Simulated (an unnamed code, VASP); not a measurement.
# One calculation of LiF, two programs

POSCAR

```
LiF
1.0
    0.0000000000      2.1046300000      2.0140000000
    2.1046300000      0.0000000000      2.0140000000
    2.1046300000      2.1046300000      0.0000000000
Li F
1 1
Direct
    0.0000000000      0.0000000000      0.0000000000
    0.5000000000      0.5000000000      0.5000000000
```

The input INCAR.step1:

```
SYSTEM = LiF
PREC = Accurate
ENCUT = 1490
ISMEAR = 0
SIGMA = 0.05
LREAL = .FALSE.
LASPH = .TRUE.
NELM = 120
NBANDS = 12
GGA = PE
ALGO = Normal
EDIFF = 1E-5
LWAVE = .TRUE.
LCHARG = .FALSE.
GGA_COMPAT = .FALSE.
```

The input INCAR.step2:

```
SYSTEM = LiF
PREC = Accurate
ENCUT = 1490
EDIFF = 1E-6
ISMEAR = 0
SIGMA = 0.05
LREAL = .FALSE.
LASPH = .TRUE.
NELM = 120
ALGO = Normal
ISIF = 2
LWAVE = .FALSE.
LCHARG = .FALSE.
METAGGA = R2SCAN
LMIXTAU = .TRUE.
NBANDS = 12
ISTART = 1
GGA_COMPAT = .FALSE.
```

File KPOINTS:

```
Automatic mesh
0
G
  10 10 10
  0 0 0
```

Input for the unnamed code:

```yaml
crystal:
  lattice:
    - [0.0, 2.10463, 2.014]
    - [2.10463, 0.0, 2.014]
    - [2.10463, 2.10463, 0.0]
  atoms:
    - { symbol: Li, position: [0.0, 0.0, 0.0] }
    - { symbol: F, position: [0.5, 0.5, 0.5] }
basis:
  ecutwfc: 500
kpoints:
  mp_grid: { grid: [10, 10, 10] }
hamiltonian:
  xc: r2scan
scf:
  occupations: { method: gaussian, width: 0.05 }
output:
  forces: true
  stress: true
  eigenvalues: true
```

Change from the starting cell: strain +0.0450 x Voigt [1, 1, 0, 0, 0, 0], atoms carried along.

Alike in both runs: task single point; functional r2SCAN; k mesh 10 × 10 × 10; occupations gaussian, width 0.05 eV; no spin polarisation.

```csv
,VASP,unnamed code
version,VASP 6.6.1,unnamed code
potentials or method,"VASP PAW PBE potentials, release 64 (Li_sv, F_h)","scalar-relativistic, plane waves, PAW"
plane-wave cutoff (eV),1490,500
valence electrons in the cell,10,10
```

```csv
,VASP,unnamed code,unnamed code less VASP
gap on the k mesh at the Fermi level (eV),9.42,9.25,-0.167
least direct gap on the mesh (eV),9.42,9.25,-0.167
pressure (GPa),-7.9,-6.8,+1.03
"traceless stress, the component that is largest in VASP (GPa)",1.27,1.30,+0.036
```

VASP's potentials were made for PBE, not for r2SCAN.

Time and hardware:

- unnamed code: 4.7 s of wall time on 1 thread (processor not recorded), started by `dft run input.yaml --threads 1 --pin off --max-ram 1228MiB --backend cpu --events-out ev --progress --plain --runs-dir out`.

Each time is that of a single run on a host shared with other jobs, which can slow it. A run may also have computed things that aren't shown. The unnamed code was a development build. These times show the scale of the cost.
